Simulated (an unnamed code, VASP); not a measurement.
**One calculation of HfWS4, two programs**

Contents of INCAR:

```
PREC     = Accurate       # precision mode
ENCUT    = 520            # plane-wave cutoff, eV
EDIFF    = 1E-7           # SCF threshold, eV
ISMEAR   = 0              # smearing method
SIGMA    = 0.1            # smearing width, eV
LREAL    = False          # projectors in reciprocal space
LASPH    = True           # aspherical terms in the spheres
NELM     = 80             # most SCF steps
ALGO     = Normal         # electronic algorithm
ISIF     = 2              # what is computed and relaxed
LWAVE    = False          # write WAVECAR
LCHARG   = False          # write CHGCAR
GGA      = PE             # functional
NBANDS   = 33             # bands
```

Contents of KPOINTS:

```
Automatic mesh
0
Gamma
  6 6 4
```

The input POSCAR:

```
HfWS4
1.0
    5.6955487400      0.0000000000      0.0000000000
   -2.8477743700      4.9324899000      0.0000000000
    0.0000000000      0.0000000000      4.6538511300
Hf W S
1 1 4
Direct
    0.6666666700      0.3333333300      0.0000000000
    0.0000000000      0.0000000000      0.0000000000
    0.3333333300      0.6666666700      0.0000000000
    0.6595750800      0.8297875400      0.5000000000
    0.1702124600      0.8297875400      0.5000000000
    0.1702124600      0.3404249200      0.5000000000
```

Input for the unnamed code:

```yaml
crystal:
  lattice:
    - [5.69554874, 0.0, 0.0]
    - [-2.84777437, 4.9324899, 0.0]
    - [0.0, 0.0, 4.65385113]
  atoms:
    - { symbol: Hf, position: [0.66666667, 0.33333333, 0.0] }
    - { symbol: W, position: [0.0, 0.0, 0.0] }
    - { symbol: S, position: [0.33333333, 0.66666667, 0.0] }
    - { symbol: S, position: [0.65957508, 0.82978754, 0.5] }
    - { symbol: S, position: [0.17021246, 0.82978754, 0.5] }
    - { symbol: S, position: [0.17021246, 0.34042492, 0.5] }
basis:
  ecutwfc: 420
kpoints:
  mp_grid: { grid: [6, 6, 4] }
hamiltonian:
  xc: pbe
scf:
  occupations: { method: gaussian, width: 0.1 }
  lower_state_search: "off"
output:
  forces: true
  stress: true
  eigenvalues: true
```

Change from the starting cell: species swapped into the PrCu4Pd type (P-6m2, No. 187).

Alike in both runs: task single point; functional PBE; k mesh 6 × 6 × 4; occupations gaussian, width 0.1 eV; no spin polarisation.

|  | VASP | unnamed code |
| --- | --- | --- |
| version | VASP 6.6.1 | unnamed code |
| potentials or method | VASP PAW PBE potentials, release 64 (Hf_pv, W_sv, S) | scalar-relativistic, plane waves, PAW |
| plane-wave cutoff (eV) | 520 | 420 |
| valence electrons in the cell | 48 | 64 |

The unnamed code gave:

* gap on the k mesh at the Fermi level (eV): none
* pressure (GPa): -16.9
* traceless stress, the component that is largest in VASP (GPa): -0.38
* rms of the force components (eV/Å): 0.650

Q: Which values does VASP return?

A: gap on the k mesh at the Fermi level (eV): none; pressure (GPa): -17.1; traceless stress, the component that is largest in VASP (GPa): -0.36; rms of the force components (eV/Å): 0.649.

Atom by atom the forces differ by 0.000 eV/Å (rms over components). A gap of «none» marks a metal or a gap that the smearing closes. With one functional, cell and mesh, what is left measures potentials, basis and numerics. VASP's potentials hold 48 valence electrons a cell and the unnamed code's 64, so a difference there can come from the potentials and not from the codes.

Spin-orbit coupling is off throughout.

How long it took:

- unnamed code: 23 s of wall time on 1 thread of an Intel Xeon at 2.5 GHz (Skylake/Cascade Lake), started by `dft run input.yaml --threads 1 --pin off --max-ram 2560MiB --backend cpu --events-out ev --progress --plain --runs-dir out`.

Each time is that of a single run on a shared host, so it is rough. A run may also have computed things that aren't shown. The unnamed code was a development build. These times show the scale of the cost.
